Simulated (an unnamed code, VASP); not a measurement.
**One calculation of ZnO, two programs**

```
Zn O
1.0
     3.25000    0.00000    0.00000
    -1.62500    2.81458    0.00000
     0.00000    0.00000    5.20700
Zn O
2 2
Direct
  0.33333 0.66667 0.00048
  0.66667 0.33333 0.50048
  0.33333 0.66667 0.38152
  0.66667 0.33333 0.88152
```

Alike in both runs: functional PBE; k mesh 8 × 8 × 5; occupations gaussian, width 0.05 eV; no spin polarisation.

The unnamed code relaxed the structure, and its values are those at the end. VASP's run is a single point on that final structure, the one shown.

|  | VASP | unnamed code |
| --- | --- | --- |
| version | VASP 6.6.1 | unnamed code |
| potentials or method | VASP PAW PBE potentials, release 64 (Zn, O_h) | scalar-relativistic, plane waves, PAW |
| plane-wave cutoff (eV) | 1340 | 420 |
| valence electrons in the cell | 36 | 36 |

|  | VASP | unnamed code | unnamed code less VASP |
| --- | --- | --- | --- |
| pressure (GPa) | 5.7 | 4.8 | -0.88 |

The unnamed code's warnings: stress scf threshold loose.

Time and hardware:

- unnamed code: 2.9 s of wall time on 4 threads of an Arm Neoverse V1, started by `dft run input.yaml --threads 4 --pin off --max-ram 10240MiB --backend cpu --events-out ev --progress --plain --runs-dir out`.

Each run was timed once on a host shared with other jobs, which can slow it. The unnamed code's time covers its whole relaxation, of 4 steps. The unnamed code was a development build.
